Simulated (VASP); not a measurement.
Here is a VASP 6.6.1 calculation.

INCAR

```
SYSTEM = Sc3Al
ALGO = Normal
EDIFF = 1E-6
ENCUT = 520
GGA = PE
ISIF = 2
ISMEAR = 0
LASPH = .TRUE.
LCHARG = .FALSE.
LREAL = .FALSE.
LWAVE = .FALSE.
NBANDS = 26
NELM = 100
PREC = Accurate
SIGMA = 0.1
```

KPOINTS

```
k-points
0
G
  6 6 2
  0 0 0
```

POSCAR

```
Sc3Al
1.0
    2.7441234600      0.0000000000      0.0000000000
   -1.3720617300      2.3764806300      0.0000000000
    0.0000000000      0.0000000000      9.8584668100
Sc Al
3 1
Direct
    0.0000000000      0.0000000000      0.0000000000
    0.3333333300      0.6666666700      0.7547884000
    0.3333333300      0.6666666700      0.2452116000
    0.0000000000      0.0000000000      0.5000000000
```

Potentials or basis: VASP PAW PBE potentials, release 64 (Sc_sv, Al).

Command:

```console
$ cat potpaw_PBE.64/Sc_sv/POTCAR potpaw_PBE.64/Al/POTCAR > POTCAR
$ mpirun -np 1 vasp_std > vasp.out
```

Question: What does it give for the pressure?

Answer: 32.6 GPa.

Question: What does it give for the largest force?

Answer: 1.337 eV/Å.

Question: Estimate the band gap on the k mesh.

Answer: Zero (band 18 reaches 7.67 eV, above the bottom of band 19 at 6.16 eV).

Forces on the atoms (eV/Å):
```
Sc   0.000  0.000  0.000
Sc   0.000  0.000 -1.337
Sc   0.000  0.000  1.337
Al   0.000  0.000  0.000
```

Caveat: the k points lie up to 0.44 Å⁻¹ apart; forces of over 1 eV/Å act on the atoms, so gaps and moduli don't describe the material at rest.

Timing: the PBE single point behind this (4 atoms in its input) took 53 s (wall time) on one MPI rank of AMD EPYC 7571. The host was shared with other jobs.
